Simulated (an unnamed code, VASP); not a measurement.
## Two plane-wave programs on C

```
C
1.0
     2.52371    0.00000    0.00000
    -1.26186    2.18560    0.00000
     0.00000    0.00000    4.16186
C
4
Cartesian
  0.0000 1.4571 -0.0013
  1.2619 0.7285 2.0796
  0.0000 1.4571 1.5578
  1.2619 0.7285 3.6388
```

Change from the starting cell: strained cell.

Alike in both runs: functional PBEsol; k mesh 9 × 9 × 6; occupations gaussian, width 0.02 eV; no spin polarisation.

The unnamed code relaxed the structure, and its values are those at the end. VASP's run is a single point on that final structure, the one shown.

|  | VASP | unnamed code |
| --- | --- | --- |
| version | VASP 6.6.1 | unnamed code |
| potentials or method | VASP PAW PBE potentials, release 64 (C) | scalar-relativistic, plane waves, PAW |
| plane-wave cutoff (eV) | 600 | 420 |
| valence electrons in the cell | 16 | 16 |

VASP gave:

| Item | Value |
| --- | --- |
| gap on the k mesh at the Fermi level (eV) | 3.14 |
| least direct gap on the mesh (eV) | 4.78 |
| pressure (GPa) | -8.2 |

Task: Which values does the unnamed code return?

Result: gap on the k mesh at the Fermi level (eV): 3.16; least direct gap on the mesh (eV): 4.78; pressure (GPa): -8.7.

VASP's potentials were made for PBE, not for PBEsol, and the unnamed code warns of the same on its side. The functional is the same, so the differences come from potentials, cutoffs and numerics. The unnamed code's warnings: stress scf threshold loose.

How long it took:

|  | unnamed code | VASP |
| --- | --- | --- |
| wall time | 0.69 s | not given |
| run on | 8 threads | 1 core |
| processor | Arm Neoverse V1 | Intel Xeon 8259CL |
| launch command | `dft run input.yaml --threads 8 --pin off --max-ram 22528MiB --backend cpu --events-out ev --progress --plain --runs-dir out` | `mpirun -np 1 vasp_std > vasp.out` |

Each time is that of a single run on a host shared with other jobs, which can slow it. The unnamed code's time covers its whole relaxation, of 3 steps. The unnamed code was a development build. These times show the scale of the cost.
